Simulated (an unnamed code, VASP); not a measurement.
**TiSe: VASP beside the unnamed code**

```
Ti Se
1.0
     6.44471    0.00000    0.00000
     0.00000    3.48739    0.00000
     0.00000    0.00000    6.24373
Ti Se
4 4
Direct
  0.00571 0.25000 0.80803
  0.49429 0.75000 0.30803
  0.50571 0.25000 0.69197
  0.99429 0.75000 0.19197
  0.21641 0.25000 0.41761
  0.28359 0.75000 0.91761
  0.71641 0.25000 0.08239
  0.78359 0.75000 0.58239
```

Alike in both runs: functional r2SCAN; k mesh 5 × 8 × 5; occupations fermi-dirac, width 0.1 eV; no spin polarisation.

The unnamed code relaxed the structure, and its values are those at the end. VASP's run is a single point on that final structure, the one shown.

```csv
,VASP,unnamed code
version,VASP 6.6.1,unnamed code
potentials or method,"VASP PAW PBE potentials, release 64 (Ti_sv, Se)",PAW plane waves
plane-wave cutoff (eV),520,500
valence electrons in the cell,72,112
```

```csv
,VASP,unnamed code,unnamed code less VASP
gap on the k mesh at the Fermi level (eV),none,none,-
pressure (GPa),0.4,0.0,-0.38
rms of the force components (eV/Å),0.013,0.000,-0.0129
```

VASP's potentials were made for PBE, not for r2SCAN. A gap of «none» marks a metal or a gap that the smearing closes. VASP's potentials hold 72 valence electrons a cell and the unnamed code's 112, so a difference there can come from the potentials and not from the codes.

Time and hardware:

- unnamed code: 58 s of wall time on 2 threads of an AMD EPYC 9R45 (Zen 5), started by `dft run input.yaml --threads 2 --pin off --max-ram 5632MiB --backend cpu --events-out ev --progress --plain --runs-dir out`.

Each time is that of a single run on a shared host, so it is rough. The unnamed code's time covers its whole relaxation, of 6 steps. The unnamed code was a development build. These times show the scale of the cost.
